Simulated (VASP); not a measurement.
A run of VASP 6.6.1:

Contents of INCAR:

```
PREC = Accurate
ENCUT = 520
EDIFF = 1E-7
ISMEAR = 0
SIGMA = 0.01
LREAL = False
LASPH = True
NELM = 60
ALGO = Normal
ISIF = 2
LWAVE = False
LCHARG = False
LDIPOL = True
IDIPOL = 3
DIPOL = 0.5 0.5 0.312
NBANDS = 20
```

File KPOINTS:

```
Automatic mesh
0
Gamma
  12 12 1
```

POSCAR

```
SnO2
1.0
    3.0621037128      0.0000000000      0.0000000000
   -1.5310518564      2.6518596043      0.0000000000
    0.0000000000      0.0000000000     28.8864204808
Sn O
1 2
Direct
    0.3333333333      0.6666666667      0.3115650832
    0.6666666667      0.3333333333      0.3533665693
    0.6666666667      0.3333333333      0.2697635971
```

Potentials or basis: VASP PAW LDA potentials, release 64 (Sn_d, O).

Command:

```sh
$ cat potpaw_LDA.64/Sn_d/POTCAR potpaw_LDA.64/O/POTCAR > POTCAR
$ mpirun -np 1 vasp_std > vasp.out
```

Hardware: 1 thread of AMD EPYC 9R45 96-Core Processor (Zen 5), with other jobs on the host.

Task: How long does it take, and how much memory?

Result: Run time: 91 s on 1 thread of AMD EPYC 9R45 96-Core Processor (Zen 5), with other jobs on the host, peak memory 0.27 GiB. Counts: scf iterations 23, k points 19.
